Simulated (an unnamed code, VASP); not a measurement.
## CdS: VASP beside the unnamed code

```
CELL_PARAMETERS angstrom
-0.14739 2.90939 2.90939
2.90939 -0.14739 2.90939
2.90939 2.90939 -0.14739
ATOMIC_POSITIONS crystal
Cd 0.99472 0.99472 0.99472
S 0.25528 0.25528 0.25528
```

Change from the starting cell: epitaxial_111 strain +4.0%.

Alike in both runs: task single point; functional r2SCAN; k mesh 8 × 8 × 8; no spin polarisation.

|  | VASP | unnamed code |
| --- | --- | --- |
| version | VASP 6.6.1 | unnamed code |
| potentials or method | VASP PAW PBE potentials, release 64 (Cd_sv_GW, S) | plane waves, PAW |
| plane-wave cutoff (eV) | 700 | 500 |
| occupations | gaussian, width 0.01 eV | fixed |
| valence electrons in the cell | 26 | 26 |

```tsv
	VASP	unnamed code	unnamed code less VASP
gap on the k mesh at the Fermi level (eV)	1.26	1.26	-0.002
pressure (GPa)	-2.6	-2.5	+0.08
traceless stress, the component that is largest in VASP (GPa)	1.25	1.25	+0.003
```

VASP's potentials were made for PBE, not for r2SCAN.

How long it took:

|  | VASP | unnamed code |
| --- | --- | --- |
| wall time | not given | 9.1 s |
| run on | 1 core | 2 threads |
| processor | AMD EPYC 7R13 (Zen 3) | Intel Xeon Platinum 8259CL (Skylake/Cascade Lake) |
| launch command | `mpirun -np 1 vasp_std > vasp.out` | `dft run input.yaml --threads 2 --pin off --max-ram 2211MiB --backend cpu --events-out ev --progress --plain --runs-dir out` |

Each run was timed once on a host shared with other jobs, which can slow it. A time includes anything else that the run computed. The unnamed code was a development build.
